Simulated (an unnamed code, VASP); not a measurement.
## One calculation of ZnCu2, two programs

```xyz
3
Lattice="2.5376 -0.0116 -0.0351 -1.2788 2.2156 0.0116 -0.0854 -0.0167 6.3101" Properties=species:S:1:pos:R:3 pbc="T T T"
Zn   -0.0069    0.0058    0.0596
Cu   -0.0598    1.3765    4.2190
Cu    1.2143    0.7596    2.1428
```

Change from the starting cell: kmesh displaced: [4, 4, 1] Gamma-centred.

Alike in both runs: task single point; functional PBEsol; k mesh 4 × 4 × 1; occupations gaussian, width 0.1 eV; no spin polarisation.

|  | VASP | unnamed code |
| --- | --- | --- |
| version | VASP 6.6.1 | unnamed code |
| potentials or method | VASP PAW PBE potentials, release 64 (Zn, Cu), cutoff 520 eV | scalar-relativistic, plane waves, PAW |
| valence electrons in the cell | 34 | 50 |

The unnamed code gave:

```
gap on the k mesh at the Fermi level (eV)                     : none
pressure (GPa)                                                : 5.4
traceless stress, the component that is largest in VASP (GPa) : 1.85
rms of the force components (eV/Å)                            : 0.069
```

**Question.** Estimate VASP's values.

**Answer.** gap on the k mesh at the Fermi level (eV): none; pressure (GPa): 6.1; traceless stress, the component that is largest in VASP (GPa): 1.90; rms of the force components (eV/Å): 0.069.

VASP's potentials were made for PBE, not for PBEsol. Atom by atom the forces differ by 0.003 eV/Å (rms over components). A gap of «none» marks a metal or a gap that the smearing closes. VASP's potentials hold 34 valence electrons a cell and the unnamed code's 50, so a difference there can come from the potentials and not from the codes.

The k mesh is coarse, so the values compare programs but aren't converged.
